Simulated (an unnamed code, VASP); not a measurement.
**C: VASP beside the unnamed code**

```
C
1.0
     0.00000    2.12676    3.56176
     1.22792    0.00000    3.56176
     1.22792    2.12676    0.00000
C
2
Direct
  0.16670 0.83330 0.16670
  0.83330 0.16670 0.83330
```

Alike in both runs: functional r2SCAN; k mesh 14 × 14 × 14; occupations gaussian, width 0.02 eV; no spin polarisation.

The unnamed code relaxed the structure, and its values are those at the end. VASP's run is a single point on that final structure, the one shown.

```csv
,VASP,unnamed code
version,VASP 6.6.1,unnamed code
potentials or method,"VASP PAW PBE potentials, release 64 (C)","scalar-relativistic, plane waves, PAW"
plane-wave cutoff (eV),520,500
valence electrons in the cell,8,8
```

VASP gave:

```
gap on the k mesh at the Fermi level (eV) : 0.64
least direct gap on the mesh (eV)         : 0.76
pressure (GPa)                            : 0.6
```

Q: Estimate the unnamed code's values.

A: gap on the k mesh at the Fermi level (eV): 0.64; least direct gap on the mesh (eV): 0.76; pressure (GPa): 0.0.

VASP's potentials were made for PBE, not for r2SCAN.

Run times:

- unnamed code: 37 s of wall time on 2 threads of an Arm Neoverse V2, started by `dft run input.yaml --threads 2 --pin off --max-ram 5120MiB --backend cpu --events-out ev --progress --plain --runs-dir out`.

Each time is that of a single run on a host shared with other jobs, which can slow it. The unnamed code's time covers its whole relaxation, of 8 steps. The unnamed code was a development build. These times show the scale of the cost.
